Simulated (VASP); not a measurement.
A run of VASP 6.6.1 is set up as follows.

INCAR

```
PREC     = Accurate       # precision mode
ENCUT    = 500            # plane-wave cutoff, eV
EDIFF    = 1E-6           # SCF threshold, eV
ISMEAR   = -1             # smearing method
SIGMA    = 0.1            # smearing width, eV
LREAL    = F              # projectors in reciprocal space
LASPH    = T              # aspherical terms in the spheres
NELM     = 120            # most SCF steps
ALGO     = Normal         # electronic algorithm
ISIF     = 2              # what is computed and relaxed
LWAVE    = F              # write WAVECAR
LCHARG   = T              # write CHGCAR
LELF     = T              # ELF
LVHAR    = T            
NBANDS   = 16             # bands
GGA_COMPAT= F
```

Contents of KPOINTS:

```
regular mesh
0
Gamma
  11 11 11
```

Contents of POSCAR:

```
InSb
1.0
    0.0000000000      3.0904117656      3.0904117656
    3.0904117656      0.0000000000      3.0904117656
    3.0904117656      3.0904117656      0.0000000000
In Sb
1 1
Direct
    0.0000000000      0.0000000000      0.0000000000
    0.2500000000      0.2500000000      0.2500000000
```

Potentials or basis: VASP PAW LDA potentials, release 64 (In_d, Sb).

Launch:

```bash
$ cat potpaw_LDA.64/In_d/POTCAR potpaw_LDA.64/Sb/POTCAR > POTCAR
$ mpirun -np 1 vasp_std > vasp.out
```

**Question.** Predict the pressure.

**Answer.** 8.3 GPa.

**Question.** What does it give for the band gap on the k mesh?

**Answer.** 0.47 eV.

Caveat: the cell stands under pressure; semilocal functionals underestimate gaps, and a narrow one can read as zero; spin-orbit coupling is left out, which moves the levels of the heavy elements; an odd mesh through Γ misses points on the zone boundary, where band edges can lie.

Cost: the LDA single point behind this (2 atoms in its input) needed 16 s of wall time on one MPI rank of Intel Xeon 8481C. The host was shared with other jobs.
